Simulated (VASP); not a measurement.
# MnO (Fm-3m) in VASP: notebook

MnO is run at these levels: PBEsol, LDA; tasks: single point.

Program: VASP 6.6.1. These are calculated values, not measurements. Logs are shortened: lines on timing, memory, paths and dates and some standing lists are left out, and cuts for length are marked.

### Step 1. The cell of the first run

The structure is cubic, space group Fm-3m (No. 225). Conventional cell: a = 4.448 Å, b = 4.448 Å, c = 4.448 Å, α = 90.00°, β = 90.00°, γ = 90.00°. Within 2.9 Å of Mn (site symmetry m-3m) lie 6 O at 2.22 Å. O (site symmetry m-3m) has 6 Mn at 2.22 Å within 2.9 Å.

### Step 2. Single point, PBEsol

File INCAR:

```
SYSTEM = MnO
  PREC = Accurate
  ENCUT = 520
  EDIFF = 1E-6
  ISMEAR = -1
  SIGMA = 0.05
  LREAL = .False.
  LASPH = .True.
  NELM = 100
  ALGO = Normal
  ISIF = 2
  LWAVE = .False.
  LCHARG = .True.
  GGA = PS
  LELF = .True.
  LVHAR = .True.
  NBANDS = 16
```

File KPOINTS:

```
Automatic mesh
0
Gamma
  10 10 10
  0 0 0
```

File POSCAR:

```
MnO
1.0
    0.0000000000      2.2239077028      2.2239077028
    2.2239077028      0.0000000000      2.2239077028
    2.2239077028      2.2239077028      0.0000000000
Mn O
1 1
Direct
    0.0000000000      0.0000000000      0.0000000000
    0.5000000000      0.5000000000      0.5000000000
```

Potentials or basis: VASP PAW PBE potentials, release 64 (Mn_pv, O).

Launch:

```sh
$ cat potpaw_PBE.64/Mn_pv/POTCAR potpaw_PBE.64/O/POTCAR > POTCAR
$ mpirun -np 1 vasp_std > vasp.out
```

OUTCAR:

```text
SYSTEM = MnO
   PREC = Accurate
   ENCUT = 520
   EDIFF = 1E-6
   ISMEAR = -1
   LREAL = .False.
   LASPH = .True.
   NELM = 100
   ISIF = 2
   GGA = PS

 ion  position               nearest neighbor table
   1  0.000  0.000  0.000-   2 2.22   2 2.22   2 2.22   2 2.22   2 2.22   2 2.22
   2  0.500  0.500  0.500-   1 2.22   1 2.22   1 2.22   1 2.22   1 2.22   1 2.22

  LATTYP: Found a face centered cubic cell.
 ALAT       =     4.4478154056

  Lattice vectors:

 A1 = (   0.0000000000,   2.2239077028,   2.2239077028)
 A2 = (   2.2239077028,   0.0000000000,   2.2239077028)
 A3 = (   2.2239077028,   2.2239077028,   0.0000000000)

Analysis of symmetry for initial positions (statically):
=====================================================================
 Subroutine PRICEL returns:
 Original cell was already a primitive cell.

 Routine SETGRP: Setting up the symmetry group for a
 face centered cubic supercell.

 Subroutine GETGRP returns: Found 48 space group operations
 (whereof 48 operations were pure point group operations)
 out of a pool of 48 trial point group operations.

The static configuration has the point symmetry O_h .

Analysis of symmetry for dynamics (positions and initial velocities):
=====================================================================
 Subroutine PRICEL returns:
 Original cell was already a primitive cell.

 Routine SETGRP: Setting up the symmetry group for a
 face centered cubic supercell.

 Subroutine GETGRP returns: Found 48 space group operations
 (whereof 48 operations were pure point group operations)
 out of a pool of 48 trial point group operations.

The dynamic configuration has the point symmetry O_h .

 Subroutine INISYM returns: Found 48 space group operations
 (whereof 48 operations are pure point group operations),
 and found     1 'primitive' translations

----------------------------------------------------------------------------------------

                                     Primitive cell

  volume of cell :      21.9979

  direct lattice vectors                    reciprocal lattice vectors
     0.000000000  2.223907703  2.223907703    -0.224829474  0.224829474  0.224829474
     2.223907703  0.000000000  2.223907703     0.224829474 -0.224829474  0.224829474
     2.223907703  2.223907703  0.000000000     0.224829474  0.224829474 -0.224829474

  length of vectors
     3.145080435  3.145080435  3.145080435     0.389416073  0.389416073  0.389416073

  position of ions in fractional coordinates (direct lattice)
     0.000000000  0.000000000  0.000000000
     0.500000000  0.500000000  0.500000000

  ion indices of the primitive-cell ions
   primitive index   ion index
                 1           1
                 2           2

----------------------------------------------------------------------------------------

 KPOINTS: Automatic mesh

Automatic generation of k-mesh.
 Grid dimensions read from file:
 generate k-points for:   10   10   10

 Generating k-lattice:

  Cartesian coordinates                     Fractional coordinates (reciprocal lattice)
    -0.022482947  0.022482947  0.022482947     0.100000000  0.000000000  0.000000000
     0.022482947 -0.022482947  0.022482947     0.000000000  0.100000000  0.000000000
     0.022482947  0.022482947 -0.022482947     0.000000000  0.000000000  0.100000000

  Length of vectors
     0.038941607  0.038941607  0.038941607

  Shift w.r.t. Gamma in fractional coordinates (k-lattice)
     0.000000000  0.000000000  0.000000000

 Subroutine IBZKPT returns following result:
 ===========================================

 Found     47 irreducible k-points:

 Following reciprocal coordinates:
            Coordinates               Weight
  0.000000  0.000000  0.000000      1.000000
  0.100000  0.000000  0.000000      8.000000
  0.200000  0.000000  0.000000      8.000000
  0.300000  0.000000  0.000000      8.000000
  0.400000  0.000000  0.000000      8.000000
  0.500000  0.000000  0.000000      4.000000
[... 16 lines left out ...]
  0.300000  0.300000  0.000000      6.000000
  0.400000  0.300000  0.000000     24.000000
 [... further k-points ...]
   k-points           NKPTS =     47   k-points in BZ     NKDIM =     47   number of bands    NBANDS=     16
   number of dos      NEDOS =    301   number of ions     NIONS =      2
   total plane-waves  NPLWV =  13824
   dimension x,y,z NGX =    24 NGY =   24 NGZ =   24
   dimension x,y,z NGXF=    48 NGYF=   48 NGZF=   48
   ions per type =               1   1
   NGX,Y,Z   is equivalent  to a cutoff of  12.69, 12.69, 12.69 a.u.
   NGXF,Y,Z  is equivalent  to a cutoff of  25.37, 25.37, 25.37 a.u.
 SYSTEM =  MnO
   PREC   = accura    normal or accurate (medium, high low for compatibility)
   ISTART =      0    job   : 0-new  1-cont  2-samecut
   ICHARG =      2    charge: 1-file 2-atom 10-const
   ISPIN  =      1    spin polarized calculation?
   LNONCOLLINEAR =      F non collinear calculations
   LSORBIT =      F    spin-orbit coupling
   LASPH  =      T    aspherical Exc in radial PAW
   ENCUT  =  520.0 eV  38.22 Ry    6.18 a.u.   5.85  5.85  5.85*2*pi/ulx,y,z
   NELM   =    100;   NELMIN=  2; NELMDL= -5     # of ELM steps
   EDIFF  = 0.1E-05   stopping-criterion for ELM
   LREAL  =      F    real-space projection
   EDIFFG = 0.1E-04   stopping-criterion for IOM
   NSW    =      0    number of steps for IOM
   IBRION =     -1    ionic relax: 0-MD 1-quasi-New 2-CG
   NFREE  =      0    steps in history (QN), initial steepest desc. (CG)
   ISIF   =      2    stress and relaxation
   ISYM   =      2    0-nonsym 1-usesym 2-fastsym
   POTIM  = 0.5000    time-step for ionic-motion
   TEBEG  =    0.0;   TEEND  =   0.0 temperature during run
   PSTRESS=    0.0 pullay stress
   NELECT =      19.0000    total number of electrons
   NUPDOWN=      -1.0000    fix difference up-down
   EMIN   =  10.00;   EMAX   =-10.00  energy-range for DOS
   EFERMI =   0.00;   METHOD = LEGACY
   ISMEAR =    -1;   SIGMA  =   0.05  broadening in eV -4-tet -1-fermi 0-gaus
   EFERMI_NEDOS =   21; number of points for ismear=-14 and -15
   IALGO  =     38    algorithm
   IMIX   =      4    mixing-type and parameters
     AMIX     =   0.40;   BMIX     =  1.00
     AMIX_MAG =   1.60;   BMIX_MAG =  1.00
  volume/ion in A,a.u.               =      11.00        74.22
  Fermi-wavevector in a.u.,A,eV,Ry     =   1.559071  2.946217 33.071721  2.430703
  Thomas-Fermi vector in A             =   2.662483
   LORBIT       =      0    0 simple, 1 ext, 2 COOP (PROOUT), +10 PAW based schemes
   GGA     = PS    functional components
   LHFCALC =     F    Hartree Fock is set to
   AEXX    =    0.0000 exact exchange contribution
   IVDW    =     0    specifies the selected vdW correction
   LEPSILON=     F    determine dielectric tensor
   LRPA    =     F    only Hartree local field effects (RPA)
 non-spin polarized calculation
  energy-cutoff  :      520.00
  volume of cell :       22.00
 maximum number of plane-waves:       609
   NGX = 11   NGY = 11   NGZ = 11

 number of electron      18.9999991 magnetization

 Free energy of the ion-electron system (eV)
  ---------------------------------------------------
  ext. energy  EPLUGINS =         0.00000000
  ---------------------------------------------------
  free energy    TOTEN  =       -15.08776587 eV

  energy without entropy =      -15.02142043  energy(sigma->0) =      -15.05459315

 E-fermi :   6.8640     XC(G=0): -12.2506

 val. band max:        6.8617787916   @ k =   0.5000   0.2000   0.1000
 cond. band min:       6.8718213519   @ k =  -0.3000   0.5000   0.2000
 fundamental gap:      0.0100425604
 Fermi energy:         6.8639571754

 k-point     1 :       0.0000    0.0000    0.0000
  band No.  band energies     occupation
      1     -41.1097      2.00000
      2     -41.1097      2.00000
      3     -41.1097      2.00000
      4     -13.2450      2.00000
      5       3.1044      2.00000
      6       3.1044      2.00000
[... 8 lines left out ...]
     15      24.0965      0.00000
     16      24.0965      0.00000

 k-point     2 :       0.1000    0.0000    0.0000
  band No.  band energies     occupation
      1     -41.1164      2.00000
      2     -41.1105      2.00000
      3     -41.1105      2.00000
      4     -13.1642      2.00000
      5       2.4829      2.00000
      6       2.8481      2.00000
[... 8 lines left out ...]
     15      23.7590      0.00000
     16      23.7590      0.00000

 k-point     3 :       0.2000    0.0000    0.0000
  band No.  band energies     occupation
      1     -41.1340      2.00000
      2     -41.1127      2.00000
      3     -41.1127      2.00000
      4     -12.9471      2.00000
      5       1.2993      2.00000
      6       2.3264      2.00000
[... 8 lines left out ...]
     15      22.5718      0.00000
     16      22.5718      0.00000

 k-point     4 :       0.3000    0.0000    0.0000
  band No.  band energies     occupation
      1     -41.1557      2.00000
      2     -41.1155      2.00000
      3     -41.1154      2.00000
      4     -12.6623      2.00000
      5       0.1781      2.00000
      6       1.8334      2.00000
[... 8 lines left out ...]
     15      21.1187      0.00000
     16      21.1187      0.00000
[... 324 lines left out ...]
 k-point    22 :      -0.2000    0.2000    0.0000
  band No.  band energies     occupation
      1     -41.1520      2.00000
      2     -41.1286      2.00000
      3     -41.1149      2.00000
      4     -12.6012      2.00000
      5       0.2279      2.00000
      6       1.6719      2.00000
[... 8 lines left out ...]
     15      18.3587      0.00000
     16      21.7816      0.00000

 k-point    23 :       0.3000    0.3000    0.0000
  band No.  band energies     occupation
      1     -41.1516      2.00000
      2     -41.1264      2.00000
      3     -41.1264      2.00000
      4     -12.6008      2.00000
      5       0.2290      2.00000
      6       2.3125      2.00000
[... 8 lines left out ...]
     15      18.8765      0.00000
     16      21.3371      0.00000

 k-point    24 :       0.4000    0.3000    0.0000
  band No.  band energies     occupation
      1     -41.1607      2.00000
      2     -41.1312      2.00000
      3     -41.1292      2.00000
      4     -12.4667      2.00000
      5       0.0996      2.00000
      6       1.9382      2.00000
[... 8 lines left out ...]
     15      18.0922      0.00000
     16      21.1148      0.00000

 [... further k-points ...]

------------------------ aborting loop because EDIFF is reached ----------------------------------------

  FORCE on cell =-STRESS in cart. coord.  units (eV):
  Direction    XX          YY          ZZ          XY          YZ          ZX
  --------------------------------------------------------------------------------------
  -------------------------------------------------------------------------------------
  Total       -5.6294750     -5.6294750     -5.6294750     -0.0000000      0.0000000     -0.0000000
  in kB     -410.0135440   -410.0135440   -410.0135440     -0.0000000      0.0000000     -0.0000000
  external PRESSURE =    -410.0135440 kB  Pullay stress =       0.0000000 kB

 VOLUME and BASIS-vectors are now :
 -----------------------------------------------------------------------------
  energy-cutoff  :      520.00
  volume of cell :       22.00
      direct lattice vectors                 reciprocal lattice vectors
     0.000000000  2.223907703  2.223907703    -0.224829474  0.224829474  0.224829474
     2.223907703  0.000000000  2.223907703     0.224829474 -0.224829474  0.224829474
     2.223907703  2.223907703  0.000000000     0.224829474  0.224829474 -0.224829474

 POSITION                                       TOTAL-FORCE (eV/Angst)
 -----------------------------------------------------------------------------------
      0.00000      0.00000      0.00000         0.000000      0.000000      0.000000
      2.22391      2.22391      2.22391        -0.000000     -0.000000     -0.000000
 -----------------------------------------------------------------------------------
    total drift:                                0.000000     -0.000000     -0.000000

  FREE ENERGIE OF THE ION-ELECTRON SYSTEM (eV)
  ---------------------------------------------------
  free  energy   TOTEN  =       -15.0877658733 eV

  energy  without entropy=      -15.0214204280  energy(sigma->0) =      -15.05459315
```

Wall time 12 s (1 thread of Intel Xeon 6975P-C, shared host); peak memory 0.14 GiB.

What came out:

```
Free energy : -15.0878 eV
Pressure    : -41.0 GPa
```

Caveat: the PAW data sets were made with another functional, which shifts forces and pressure a little; an odd number of electrons without spin polarisation forces a metal; a magnetic or distorted state may lie lower; the run has no spin polarisation; semilocal functionals often make such compounds metallic where correlation or magnetic order opens a gap, which also shifts bond lengths.

[end of part 1 of 2]
